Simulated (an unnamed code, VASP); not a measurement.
Two plane-wave programs on Mo2Se2S

Contents of INCAR:

```
PREC = Accurate ; ENCUT = 500
EDIFF = 1E-7 ; ISMEAR = 0
SIGMA = 0.15 ; LREAL = F
LASPH = T ; NELM = 200
ALGO = Normal ; ISIF = 3
LWAVE = F ; LCHARG = F
ISPIN = 2 ; MAGMOM = 1 1 0 0 0
LORBIT = 11 ; LMAXMIX = 4
GGA = PE ; IBRION = 2
NSW = 36 ; EDIFFG = -0.08
GGA_COMPAT = F ; NELMIN = 4
```

Contents of KPOINTS:

```
regular mesh
0
Gamma
  3 3 2
```

The input POSCAR:

```
Mo2Se2S
1.0
    4.1502755800      0.0000000000      0.0000000000
   -2.0751377900      3.5942440900      0.0000000000
    0.0000000000      0.0000000000      8.5001765700
Mo Se S
2 2 1
Direct
    0.6666666700      0.3333333300      0.7401304900
    0.6666666700      0.3333333300      0.2598695100
    0.0000000000      0.0000000000      0.0000000000
    0.3333333300      0.6666666700      0.0000000000
    0.0000000000      0.0000000000      0.5000000000
```

Input for the unnamed code:

```yaml
crystal:
  lattice:
    - [4.15027558, 0.0, 0.0]
    - [-2.07513779, 3.59424409, 0.0]
    - [0.0, 0.0, 8.50017657]
  atoms:
    - { symbol: Mo, position: [0.66666667, 0.33333333, 0.74013049], spin: 1.0 }
    - { symbol: Mo, position: [0.66666667, 0.33333333, 0.25986951], spin: 1.0 }
    - { symbol: Se, position: [0.0, 0.0, 0.0] }
    - { symbol: Se, position: [0.33333333, 0.66666667, 0.0] }
    - { symbol: S, position: [0.0, 0.0, 0.5] }
basis:
  ecutwfc: 420
kpoints:
  mp_grid: { grid: [3, 3, 2] }
hamiltonian:
  xc: pbe
scf:
  occupations: { method: gaussian, width: 0.15 }
  lower_state_search: "off"
output:
  forces: true
  stress: true
  eigenvalues: true
  populations: true
magnetization:
  spin_polarized: true
relax:
  adjacent_minimum: "off"
  f_tol: 0.08
  max_steps: 16
  cell: { stress_tol: 0.8 }
```

Alike in both runs: task relaxation of cell and atoms; functional PBE; k mesh 3 × 3 × 2; occupations gaussian, width 0.15 eV; collinear spin.

```csv
,VASP,unnamed code
version,VASP 6.6.1,unnamed code
potentials or method,"VASP PAW PBE potentials, release 64 (Mo_sv, Se, S), cutoff 500 eV","scalar-relativistic, plane waves, PAW"
valence electrons in the cell,46,66
```

|  | VASP | unnamed code | unnamed code less VASP |
| --- | --- | --- | --- |
| gap on the k mesh at the Fermi level, each at its own relaxed structure (eV) | none | none | - |
| net moment per atom (μB) | 0.00 | 0.00 | 0.000 |
| relaxed volume (Å³/atom) | 19.34 | 20.07 | +0.732 |
| relaxed cell length with the largest relative difference (Å) | 5.348 | 5.528 | +0.1801 |

A gap of «none» marks a metal or a gap that the smearing closes. VASP's potentials hold 46 valence electrons a cell and the unnamed code's 66, so a difference there can come from the potentials and not from the codes. The unnamed code's warnings: seeded moment not kept.

The k mesh is coarse, so the values compare programs but aren't converged. Noted on VASP's run: the volume moved by over 15 %.

Run times:

|  | unnamed code | VASP |
| --- | --- | --- |
| wall time | 46 s | not given |
| run on | 1 thread | 1 core |
| processor | AMD EPYC 9R45 (Zen 5) | Intel Xeon 8259CL |
| launch command | `dft run input.yaml --threads 1 --pin off --max-ram 2560MiB --backend cpu --events-out ev --progress --plain --runs-dir out` | `mpirun -np 1 vasp_std > vasp.out` |

Each run was timed once on a host shared with other jobs, which can slow it. The unnamed code's time covers its whole relaxation, of 15 steps. The unnamed code was a development build. These times show the scale of the cost.
